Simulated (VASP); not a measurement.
# BN (F-43m) in VASP: further runs

Runs on BN. Level: PBE. Tasks: single point.

Everything below comes from runs of VASP 6.6.1. Logs are shortened: lines on timing, memory, paths and dates and some standing lists are left out, and cuts for length are marked.

## 1. The cell of the first run

Symmetry: F-43m, No. 216, cubic system. The conventional cell has a = 3.661 Å, b = 3.661 Å, c = 3.661 Å, α = 90.00°, β = 90.00°, γ = 90.00°. B (site symmetry -43m) has 4 N at 1.59 Å within 2.1 Å. Within 2.1 Å of N (site symmetry -43m) lie 4 B at 1.59 Å.

## 2. Single point, PBE (6.13 Å³/atom)

The input, INCAR:

```
SYSTEM = BN
PREC = Accurate
ENCUT = 600
EDIFF = 1E-6
ISMEAR = 0
SIGMA = 0.02
LREAL = .FALSE.
LASPH = .TRUE.
NELM = 120
ALGO = Normal
ISIF = 2
LWAVE = .FALSE.
LCHARG = .TRUE.
GGA = PE
LELF = .TRUE.
LVHAR = .TRUE.
NBANDS = 11
GGA_COMPAT = .FALSE.
```

The input, KPOINTS:

```
Automatic mesh
0
G
  12 12 12
  0 0 0
```

The input, POSCAR:

```
BN
1.0
    0.0000000000      1.8305402035      1.8305402035
    1.8305402035      0.0000000000      1.8305402035
    1.8305402035      1.8305402035      0.0000000000
B N
1 1
Direct
    0.0000000000      0.0000000000      0.0000000000
    0.2500000000      0.2500000000      0.2500000000
```

Potentials or basis: VASP PAW PBE potentials, release 64 (B, N).

On the command line:

```
$ cat potpaw_PBE.64/B/POTCAR potpaw_PBE.64/N/POTCAR > POTCAR
$ mpirun -np 1 vasp_std > vasp.out
```

OUTCAR:

```text
SYSTEM = BN
   PREC = Accurate
   ENCUT = 600
   EDIFF = 1E-6
   ISMEAR = 0
   LREAL = .FALSE.
   LASPH = .TRUE.
   NELM = 120
   ISIF = 2
   GGA = PE

 ion  position               nearest neighbor table
   1  0.000  0.000  0.000-   2 1.59   2 1.59   2 1.59   2 1.59
   2  0.250  0.250  0.250-   1 1.59   1 1.59   1 1.59   1 1.59

  LATTYP: Found a face centered cubic cell.
 ALAT       =     3.6610804070

  Lattice vectors:

 A1 = (   0.0000000000,   1.8305402035,   1.8305402035)
 A2 = (   1.8305402035,   0.0000000000,   1.8305402035)
 A3 = (   1.8305402035,   1.8305402035,   0.0000000000)

Analysis of symmetry for initial positions (statically):
=====================================================================
 Subroutine PRICEL returns:
 Original cell was already a primitive cell.

 Routine SETGRP: Setting up the symmetry group for a
 face centered cubic supercell.

 Subroutine GETGRP returns: Found 24 space group operations
 (whereof 24 operations were pure point group operations)
 out of a pool of 48 trial point group operations.

The static configuration has the point symmetry T_d .

Analysis of symmetry for dynamics (positions and initial velocities):
=====================================================================
 Subroutine PRICEL returns:
 Original cell was already a primitive cell.

 Routine SETGRP: Setting up the symmetry group for a
 face centered cubic supercell.

 Subroutine GETGRP returns: Found 24 space group operations
 (whereof 24 operations were pure point group operations)
 out of a pool of 48 trial point group operations.

The dynamic configuration has the point symmetry T_d .

 Subroutine INISYM returns: Found 24 space group operations
 (whereof 24 operations are pure point group operations),
 and found     1 'primitive' translations

----------------------------------------------------------------------------------------

                                     Primitive cell

  volume of cell :      12.2678

  direct lattice vectors                    reciprocal lattice vectors
     0.000000000  1.830540204  1.830540204    -0.273143414  0.273143414  0.273143414
     1.830540204  0.000000000  1.830540204     0.273143414 -0.273143414  0.273143414
     1.830540204  1.830540204  0.000000000     0.273143414  0.273143414 -0.273143414

  length of vectors
     2.588774782  2.588774782  2.588774782     0.473098270  0.473098270  0.473098270

  position of ions in fractional coordinates (direct lattice)
     0.000000000  0.000000000  0.000000000
     0.250000000  0.250000000  0.250000000

  ion indices of the primitive-cell ions
   primitive index   ion index
                 1           1
[... 79 lines left out ...]
   ISIF   =      2    stress and relaxation
   ISYM   =      2    0-nonsym 1-usesym 2-fastsym
   POTIM  = 0.5000    time-step for ionic-motion
   TEBEG  =    0.0;   TEEND  =   0.0 temperature during run
   PSTRESS=    0.0 pullay stress
   NELECT =       8.0000    total number of electrons
   NUPDOWN=      -1.0000    fix difference up-down
   EMIN   =  10.00;   EMAX   =-10.00  energy-range for DOS
   EFERMI =   0.00;   METHOD = LEGACY
   ISMEAR =     0;   SIGMA  =   0.02  broadening in eV -4-tet -1-fermi 0-gaus
   EFERMI_NEDOS =   21; number of points for ismear=-14 and -15
   IALGO  =     38    algorithm
   IMIX   =      4    mixing-type and parameters
     AMIX     =   0.40;   BMIX     =  1.00
     AMIX_MAG =   1.60;   BMIX_MAG =  1.00
  volume/ion in A,a.u.               =       6.13        41.39
  Fermi-wavevector in a.u.,A,eV,Ry     =   1.419653  2.682755 27.421383  2.015415
  Thomas-Fermi vector in A             =   2.540651
   LORBIT       =      0    0 simple, 1 ext, 2 COOP (PROOUT), +10 PAW based schemes
   GGA     = PE    functional components
   LHFCALC =     F    Hartree Fock is set to
   AEXX    =    0.0000 exact exchange contribution
   IVDW    =     0    specifies the selected vdW correction
   LEPSILON=     F    determine dielectric tensor
   LRPA    =     F    only Hartree local field effects (RPA)
 non-spin polarized calculation
 Gauss-broadening in eV      SIGMA  =   0.02
  energy-cutoff  :      600.00
  volume of cell :       12.27
 maximum number of plane-waves:       424
 NGX is ok and might be reduce to    24

 number of electron       8.0000000 magnetization

 Free energy of the ion-electron system (eV)
  ---------------------------------------------------
  ext. energy  EPLUGINS =         0.00000000
  ---------------------------------------------------
  free energy    TOTEN  =       -17.44330117 eV

  energy without entropy =      -17.44330117  energy(sigma->0) =      -17.44330117

 E-fermi :   7.0432     XC(G=0): -12.6355

 val. band max:        6.9418465949   @ k =   0.0000   0.0000   0.0000
 cond. band min:      11.3596513686   @ k =   0.5000   0.5000   0.0000
 fundamental gap:      4.4178047736
 Fermi energy:         7.0432052585

 k-point     1 :       0.0000    0.0000    0.0000
  band No.  band energies     occupation
      1     -12.8635      2.00000
      2       6.9418      2.00000
      3       6.9418      2.00000
      4       6.9418      2.00000
      5      15.5808      0.00000
      6      15.5808      0.00000
      7      15.5808      0.00000
      8      16.6804      0.00000
      9      30.9873      0.00000
     10      34.2496      0.00000
     11      34.2496      0.00000
[... 309 lines left out ...]
 k-point    24 :      -0.4167    0.1667    0.0000
  band No.  band energies     occupation
      1      -8.4750      2.00000
      2      -2.7349      2.00000
      3       2.9441      2.00000
      4       4.4715      2.00000
      5      16.0570      0.00000
      6      18.6821      0.00000
      7      18.8995      0.00000
      8      22.1413      0.00000
      9      27.5332      0.00000
     10      31.8267      0.00000
     11      32.8707      0.00000

 [... further k-points ...]
[... 5 lines left out ...]
  --------------------------------------------------------------------------------------
  -------------------------------------------------------------------------------------
  Total       -0.8149068     -0.8149068     -0.8149068      0.0000000      0.0000000      0.0000000
  in kB     -106.4267337   -106.4267337   -106.4267337      0.0000000      0.0000000      0.0000000
  external PRESSURE =    -106.4267337 kB  Pullay stress =       0.0000000 kB

 VOLUME and BASIS-vectors are now :
 -----------------------------------------------------------------------------
  energy-cutoff  :      600.00
  volume of cell :       12.27
      direct lattice vectors                 reciprocal lattice vectors
     0.000000000  1.830540204  1.830540204    -0.273143414  0.273143414  0.273143414
     1.830540204  0.000000000  1.830540204     0.273143414 -0.273143414  0.273143414
     1.830540204  1.830540204  0.000000000     0.273143414  0.273143414 -0.273143414

 POSITION                                       TOTAL-FORCE (eV/Angst)
 -----------------------------------------------------------------------------------
      0.00000      0.00000      0.00000        -0.000000     -0.000000     -0.000000
      0.91527      0.91527      0.91527         0.000000      0.000000      0.000000
 -----------------------------------------------------------------------------------
    total drift:                                0.000000      0.000000      0.000000

  FREE ENERGIE OF THE ION-ELECTRON SYSTEM (eV)
  ---------------------------------------------------
  free  energy   TOTEN  =       -17.4433011719 eV

  energy  without entropy=      -17.4433011719  energy(sigma->0) =      -17.44330117
```

It took 11 s on 1 thread of Intel Xeon 8481C, shared host; peak memory 0.13 GiB.

What came out:

```
Free energy            : -17.4433 eV
Pressure               : -10.6 GPa
Band gap on the k mesh : 4.42 eV (least direct gap 8.64 eV)
```

Levels at points of the mesh, in eV from the valence-band top:
```tsv
k point	band 2	band 3	band 4	band 5	band 6	band 7
(0.00, 0.00, 0.00)	0.00	0.00	0.00	8.64	8.64	8.64
(0.50, 0.00, 0.00)	-10.35	-1.87	-1.87	9.65	10.50	10.50
(0.50, 0.50, 0.00)	-8.67	-4.72	-4.72	4.42	9.02	17.34
```

Caveat: the cell stands under tension. A k mesh can miss the band edges.

## 3. Single point, PBE (6.49 Å³/atom)

This run uses another cell than the first one, of 6.49 Å³/atom.

The input, INCAR:

```
SYSTEM = BN
PREC     = Accurate       ! precision mode
ENCUT    = 600            ! plane-wave cutoff, eV
EDIFF    = 1E-6           ! SCF threshold, eV
ISMEAR   = 0              ! smearing method
SIGMA    = 0.02           ! smearing width, eV
LREAL    = .FALSE.        ! projectors in reciprocal space
LASPH    = .TRUE.         ! aspherical terms in the spheres
NELM     = 120            ! most SCF steps
ALGO     = Normal         ! electronic algorithm
ISIF     = 2              ! what is computed and relaxed
LWAVE    = .FALSE.        ! write WAVECAR
LCHARG   = .FALSE.        ! write CHGCAR
GGA      = PE             ! functional
NBANDS   = 11             ! bands
GGA_COMPAT= .FALSE.
```

KPOINTS is that of step 2.

The input, POSCAR:

```
BN
1.0
    0.0000000000      1.8654159937      1.8654159937
    1.8654159937      0.0000000000      1.8654159937
    1.8654159937      1.8654159937      0.0000000000
B N
1 1
Direct
    0.0000000000      0.0000000000      0.0000000000
    0.2500000000      0.2500000000      0.2500000000
```

Potentials or basis: VASP PAW PBE potentials, release 64 (B, N).

On the command line:

```
$ cat potpaw_PBE.64/B/POTCAR potpaw_PBE.64/N/POTCAR > POTCAR
$ mpirun -np 1 vasp_std > vasp.out
```

It took 9 s on 1 thread of Intel Xeon (Emerald Rapids), shared host; peak memory 0.14 GiB.

It converged, with:

| Quantity | Value |
| --- | --- |
| Free energy | -17.3581 eV |
| Pressure | -27.6 GPa |
| Band gap on the k mesh | 4.35 eV (least direct gap 8.37 eV) |

Levels at points of the mesh, in eV from the valence-band top:
```csv
k point,band 1,band 2,band 3,band 4,band 5,band 6,band 7,band 8
"(0.00, 0.00, 0.00)",-19.20,0.00,0.00,0.00,8.37,8.37,8.37,8.85
"(0.50, 0.00, 0.00)",-15.42,-9.86,-1.77,-1.77,8.94,10.18,10.18,14.29
"(0.50, 0.50, 0.00)",-14.18,-8.33,-4.46,-4.46,4.35,8.69,16.51,16.51
```

Caveat: the cell stands under tension.
